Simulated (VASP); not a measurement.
# ThH (Fm-3m) in VASP: a series of runs

Runs on ThH. Level: PBEsol. Tasks: single point.

Everything below comes from runs of VASP 6.6.1. Logs are shortened: lines on timing, memory, paths and dates and some standing lists are left out, and cuts for length are marked.

### 1 The cell of the first run

It takes space group Fm-3m (No. 225, cubic). The conventional cell has a = 5.279 Å, b = 5.279 Å, c = 5.279 Å, α = 90.00°, β = 90.00°, γ = 90.00°. Within 3.5 Å of Th (site symmetry m-3m) lie 6 H at 2.64 Å. Within 3.5 Å of H (site symmetry m-3m) lie 6 Th at 2.64 Å.

### 2 Single point, PBEsol (18.39 Å³/atom)

INCAR

```
PREC = Accurate ; ENCUT = 500
EDIFF = 1E-6 ; ISMEAR = 0
SIGMA = 0.05 ; LREAL = F
LASPH = T ; NELM = 200
ALGO = Normal ; ISIF = 2
LWAVE = F ; LCHARG = F
GGA = PS ; NBANDS = 14
GGA_COMPAT = F ; LMAXMIX = 6
```

KPOINTS

```
regular mesh
0
Gamma
  6 6 6
```

POSCAR

```
ThH
1.0
    0.0000000000      2.6395769294      2.6395769294
    2.6395769294      0.0000000000      2.6395769294
    2.6395769294      2.6395769294      0.0000000000
Th H
1 1
Direct
    0.5000000000      0.5000000000      0.5000000000
    0.0000000000      0.0000000000      0.0000000000
```

Potentials or basis: VASP PAW PBE potentials, release 64 (Th, H).

Started as:

```console
$ cat potpaw_PBE.64/Th/POTCAR potpaw_PBE.64/H/POTCAR > POTCAR
$ mpirun -np 1 vasp_std > vasp.out
```

OUTCAR:

```text
PREC = Accurate
   ENCUT = 500
   EDIFF = 1E-6
   ISMEAR = 0
   LREAL = F
   LASPH = T
   NELM = 200
   ISIF = 2
   GGA = PS

 ion  position               nearest neighbor table
   1  0.500  0.500  0.500-
   2  0.000  0.000  0.000-

  LATTYP: Found a face centered cubic cell.
 ALAT       =     5.2791538588

  Lattice vectors:

 A1 = (   0.0000000000,   2.6395769294,   2.6395769294)
 A2 = (   2.6395769294,   0.0000000000,   2.6395769294)
 A3 = (   2.6395769294,   2.6395769294,   0.0000000000)

Analysis of symmetry for initial positions (statically):
=====================================================================
 Subroutine PRICEL returns:
 Original cell was already a primitive cell.

 Routine SETGRP: Setting up the symmetry group for a
 face centered cubic supercell.

 Subroutine GETGRP returns: Found 48 space group operations
 (whereof 48 operations were pure point group operations)
 out of a pool of 48 trial point group operations.

The static configuration has the point symmetry O_h .

Analysis of symmetry for dynamics (positions and initial velocities):
=====================================================================
 Subroutine PRICEL returns:
 Original cell was already a primitive cell.

 Routine SETGRP: Setting up the symmetry group for a
 face centered cubic supercell.

 Subroutine GETGRP returns: Found 48 space group operations
 (whereof 48 operations were pure point group operations)
 out of a pool of 48 trial point group operations.

The dynamic configuration has the point symmetry O_h .

 Subroutine INISYM returns: Found 48 space group operations
 (whereof 48 operations are pure point group operations),
 and found     1 'primitive' translations

----------------------------------------------------------------------------------------

                                     Primitive cell

  volume of cell :      36.7818

  direct lattice vectors                    reciprocal lattice vectors
     0.000000000  2.639576929  2.639576929    -0.189424295  0.189424295  0.189424295
     2.639576929  0.000000000  2.639576929     0.189424295 -0.189424295  0.189424295
     2.639576929  2.639576929  0.000000000     0.189424295  0.189424295 -0.189424295

  length of vectors
     3.732925492  3.732925492  3.732925492     0.328092504  0.328092504  0.328092504

  position of ions in fractional coordinates (direct lattice)
     0.500000000  0.500000000  0.500000000
[... 72 lines left out ...]
   NSW    =      0    number of steps for IOM
   IBRION =     -1    ionic relax: 0-MD 1-quasi-New 2-CG
   NFREE  =      0    steps in history (QN), initial steepest desc. (CG)
   ISIF   =      2    stress and relaxation
   ISYM   =      2    0-nonsym 1-usesym 2-fastsym
   POTIM  = 0.5000    time-step for ionic-motion
   TEBEG  =    0.0;   TEEND  =   0.0 temperature during run
   PSTRESS=    0.0 pullay stress
   NELECT =      13.0000    total number of electrons
   NUPDOWN=      -1.0000    fix difference up-down
   EMIN   =  10.00;   EMAX   =-10.00  energy-range for DOS
[... 5 lines left out ...]
     AMIX     =   0.40;   BMIX     =  1.00
     AMIX_MAG =   1.60;   BMIX_MAG =  1.00
  volume/ion in A,a.u.               =      18.39       124.11
  Fermi-wavevector in a.u.,A,eV,Ry     =   1.157475  2.187311 18.228384  1.339748
  Thomas-Fermi vector in A             =   2.294086
   LORBIT       =      0    0 simple, 1 ext, 2 COOP (PROOUT), +10 PAW based schemes
   GGA     = PS    functional components
   LHFCALC =     F    Hartree Fock is set to
   AEXX    =    0.0000 exact exchange contribution
   IVDW    =     0    specifies the selected vdW correction
   LEPSILON=     F    determine dielectric tensor
   LRPA    =     F    only Hartree local field effects (RPA)
 non-spin polarized calculation
 Gauss-broadening in eV      SIGMA  =   0.05
  energy-cutoff  :      500.00
  volume of cell :       36.78
 maximum number of plane-waves:       941
   NGX = 13   NGY = 13   NGZ = 13

 number of electron      12.9999999 magnetization

 Free energy of the ion-electron system (eV)
  ---------------------------------------------------
  ext. energy  EPLUGINS =         0.00000000
  ---------------------------------------------------
  free energy    TOTEN  =       -11.96621014 eV

  energy without entropy =      -11.96329713  energy(sigma->0) =      -11.96475363

 E-fermi :   7.1360     XC(G=0): -10.7970

 val. band max:        7.0919191714   @ k =  -0.3333   0.3333   0.1667
 cond. band min:       7.3495941086   @ k =   0.5000   0.1667   0.0000
 fundamental gap:      0.2576749372
 Fermi energy:         7.1359959202

 k-point     1 :       0.0000    0.0000    0.0000
  band No.  band energies     occupation
      1     -32.8032      2.00000
      2      -9.8978      2.00000
      3      -9.8978      2.00000
      4      -9.8978      2.00000
      5      -0.2079      2.00000
      6       7.7105      0.00000
      7       7.9453      0.00000
      8       7.9453      0.00000
      9       7.9453      0.00000
     10       8.4601      0.00000
     11       8.4601      0.00000
     12       8.4601      0.00000
     13      10.1039      0.00000
     14      10.1040      0.00000
[... 241 lines left out ...]
      1     -32.6234      2.00000
      2     -11.2340      2.00000
      3     -10.7643      2.00000
      4     -10.5654      2.00000
      5       1.3835      2.00000
      6       5.7759      2.00000
      7       7.6715      0.00000
      8       7.9292      0.00000
      9       8.8972      0.00000
     10       8.9436      0.00000
     11       9.5945      0.00000
     12       9.6637      0.00000
     13       9.7576      0.00000
     14      10.1700      0.00000

------------------------ aborting loop because EDIFF is reached ----------------------------------------

  FORCE on cell =-STRESS in cart. coord.  units (eV):
  Direction    XX          YY          ZZ          XY          YZ          ZX
  --------------------------------------------------------------------------------------
  -------------------------------------------------------------------------------------
  Total       -1.5785056     -1.5785056     -1.5785056      0.0000000     -0.0000000      0.0000000
  in kB      -68.7580783    -68.7580783    -68.7580783      0.0000000     -0.0000000      0.0000000
  external PRESSURE =     -68.7580783 kB  Pullay stress =       0.0000000 kB

 VOLUME and BASIS-vectors are now :
 -----------------------------------------------------------------------------
  energy-cutoff  :      500.00
  volume of cell :       36.78
      direct lattice vectors                 reciprocal lattice vectors
     0.000000000  2.639576929  2.639576929    -0.189424295  0.189424295  0.189424295
     2.639576929  0.000000000  2.639576929     0.189424295 -0.189424295  0.189424295
     2.639576929  2.639576929  0.000000000     0.189424295  0.189424295 -0.189424295

 POSITION                                       TOTAL-FORCE (eV/Angst)
 -----------------------------------------------------------------------------------
      2.63958      2.63958      2.63958         0.000000      0.000000     -0.000000
      0.00000      0.00000      0.00000        -0.000000     -0.000000      0.000000
 -----------------------------------------------------------------------------------
    total drift:                                0.000000      0.000000      0.000000

  FREE ENERGIE OF THE ION-ELECTRON SYSTEM (eV)
  ---------------------------------------------------
  free  energy   TOTEN  =       -11.9662101399 eV

  energy  without entropy=      -11.9632971298  energy(sigma->0) =      -11.96475363
```

It took 9.1 s on 1 thread of AMD EPYC 7R13 (Zen 3), shared host; peak memory 0.14 GiB.

Results:

```yaml
Free_energy: -11.9662 eV
Pressure: -6.9 GPa
Band_gap_on_the_k_mesh: zero (an odd number of electrons rules out a gap without spin polarisation)
```

Caveat: the cell stands under tension; the PAW data sets were made with another functional, which shifts forces and pressure a little; spin-orbit coupling is left out, which moves the levels of the heavy elements; an odd number of electrons without spin polarisation forces a metal; a magnetic or distorted state may lie lower.

[end of part 1 of 2]

The gap in the log of VASP goes by the Fermi energy; the results here count the filled bands.